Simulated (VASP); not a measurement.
Si: relaxation of shape and atoms at fixed volume with PBE

Crystal: Si.

```
CELL_PARAMETERS angstrom
-2.11827 2.11827 1.16367
2.11827 -2.11827 1.16367
2.11827 2.11827 -1.16367
ATOMIC_POSITIONS crystal
Si 0.62500 0.87500 0.75000
Si 0.37500 0.12500 0.25000
```

```
Program                : VASP 6.6.1
Task                   : relaxation of shape and atoms at fixed volume
Functional             : PBE
Potentials or basis    : VASP PAW PBE potentials, release 64 (Si)
Cutoff                 : 600 eV
k mesh                 : 18 × 18 × 18
Occupations            : fermi-dirac, width 0.1 eV
Spin                   : no spin polarisation
Dipole correction      : no
Further INCAR settings : ALGO = Normal; EDIFF = 1e-06; IBRION = 2; EDIFFG = -0.005; NSW = 50; ISIF = 4
```

| Property | Result |
| --- | --- |
| Energy gained by relaxing | 7.8 meV/atom |
| Ionic steps | 3 |
| Pressure after relaxing | 93.9 GPa |
| Band gap on the k mesh | zero (bands 4 and 5 overlap by 8.39 eV) |

Step by step:
```
step  energy change (eV)  largest force (eV/Å)  pressure (GPa)  volume (Å³)
   1              0.0000                0.0000           94.52        20.89
   2             -0.0042                0.0000           93.79        20.89
   3             -0.0155                0.0000           93.92        20.89
```

Final structure:
```yaml
crystal:
  lattice:
    - [-2.13570, 2.13570, 1.14476]
    - [2.13570, -2.13570, 1.14476]
    - [2.13570, 2.13570, -1.14476]
  atoms:
    - { symbol: Si, position: [0.62500, 0.87500, 0.75000] }
    - { symbol: Si, position: [0.37500, 0.12500, 0.25000] }
```

Levels at points of the mesh, in eV from the Fermi level:
```tsv
k point	band 1	band 2	band 3	band 4	band 5	band 6	band 7	band 8
(0.00, 0.00, 0.00)	-17.48	-3.53	-3.53	-1.24	-0.45	8.38	11.01	12.22
(0.50, 0.00, 0.00)	-9.02	-8.64	-2.71	-2.18	-0.61	-0.35	6.17	6.23
(0.50, 0.50, 0.00)	-13.56	-13.56	-0.11	-0.11	2.75	2.75	11.53	11.53
(0.50, 0.50, 0.50)	-9.90	-9.90	-9.59	-9.59	7.88	7.88	17.45	17.45
```

Wall time 110 s on 1 thread of Intel(R) Xeon(R) 6975P-C (Granite Rapids) (shared host), peak memory 0.21 GiB.
